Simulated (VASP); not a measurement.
Write the native input for VASP 6.6.1 that does the following.

- Task: single point
- Functional: LDA
- Potentials or basis: VASP PAW LDA potentials, release 64 (Y_sv, Pt)
- Cutoff: 520 eV
- k mesh: 8 × 8 × 8
- Occupations: gaussian, width 0.1 eV
- Spin: no spin polarisation
- Dipole correction: no
- Further INCAR settings: ALGO = Normal; EDIFF = 1e-06; NBANDS = 40

The structure of YPt2 lies in POSCAR:

```
YPt2
1.0
    0.0000000000      3.7698794909      3.7698794909
    3.7698794909      0.0000000000      3.7698794909
    3.7698794909      3.7698794909      0.0000000000
Y Pt
2 4
Direct
    0.0000000000      0.0000000000      0.0000000000
    0.2500000000      0.2500000000      0.2500000000
    0.6250000000      0.6250000000      0.6250000000
    0.1250000000      0.6250000000      0.6250000000
    0.6250000000      0.6250000000      0.1250000000
    0.6250000000      0.1250000000      0.6250000000
```

These files were run (other wordings do the same):

INCAR

```
PREC     = Accurate       # precision mode
ENCUT    = 520            # plane-wave cutoff, eV
EDIFF    = 1E-6           # SCF threshold, eV
ISMEAR   = 0              # smearing method
SIGMA    = 0.1            # smearing width, eV
LREAL    = F              # projectors in reciprocal space
LASPH    = T              # aspherical terms in the spheres
NELM     = 100            # most SCF steps
ALGO     = Normal         # electronic algorithm
ISIF     = 2              # what is computed and relaxed
LWAVE    = F              # write WAVECAR
LCHARG   = F              # write CHGCAR
NBANDS   = 40             # bands
```

KPOINTS

```
Automatic mesh
0
Gamma
  8 8 8
```

Potentials or basis: VASP PAW LDA potentials, release 64 (Y_sv, Pt).

Launch:

```console
$ cat potpaw_LDA.64/Y_sv/POTCAR potpaw_LDA.64/Pt/POTCAR > POTCAR
$ mpirun -np 1 vasp_std > vasp.out
```

Results of the run:

| Property | Result |
| --- | --- |
| Pressure | 0.4 GPa |
| Band gap on the k mesh | zero (bands 31 and 32 overlap by 0.75 eV) |

Caveat: spin-orbit coupling is left out, which moves the levels of the heavy elements.

Wall time 78 s on 1 thread of AMD EPYC 9R45 96-Core Processor (Zen 5) (shared host), peak memory 0.24 GiB.
